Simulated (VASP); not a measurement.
A run of VASP 6.6.1:

Contents of INCAR:

```
PREC = Accurate
ENCUT = 520
EDIFF = 1E-7
ISMEAR = 0
SIGMA = 0.1
LREAL = False
LASPH = True
NELM = 100
ALGO = Normal
ISIF = 2
LWAVE = False
LCHARG = True
GGA = PE
LELF = True
LVHAR = True
NBANDS = 42
```

KPOINTS

```
regular mesh
0
Gamma
  2 2 4
```

POSCAR

```
CaSe
1.0
   -3.0342200000      5.9766250000      2.9199210000
    3.0411890000     -3.0083490000      5.8868840000
    2.9322480000      2.9297430000      0.0151680000
Ca Se
4 4
Direct
    0.9883409407      0.9959604451      1.0009838523
    0.9954259248      0.4874417825      0.5066395007
    0.4941892521      0.7379745939      0.7694221960
    0.5008849218      0.2276982324      0.2667798520
    0.2630222945      0.3907986991      0.8752683271
    0.2323322743      0.8557462360      0.3975005503
    0.7590250357      0.1318513037      0.5846208128
    0.7455769962      0.6211241602      0.1519113218
```

Potentials or basis: VASP PAW PBE potentials, release 64 (Ca_sv, Se).

Run with:

```console
$ cat potpaw_PBE.64/Ca_sv/POTCAR potpaw_PBE.64/Se/POTCAR > POTCAR
$ mpirun -np 1 vasp_std > vasp.out
```

Hardware: 1 thread of Intel(R) Xeon(R) 6975P-C (Granite Rapids) (shared host).

How long does it take, and how much memory?

Wall time 70 s on 1 thread of Intel(R) Xeon(R) 6975P-C (Granite Rapids), with other jobs on the host, peak memory 0.33 GiB. Counts: scf iterations 16, k points 12.
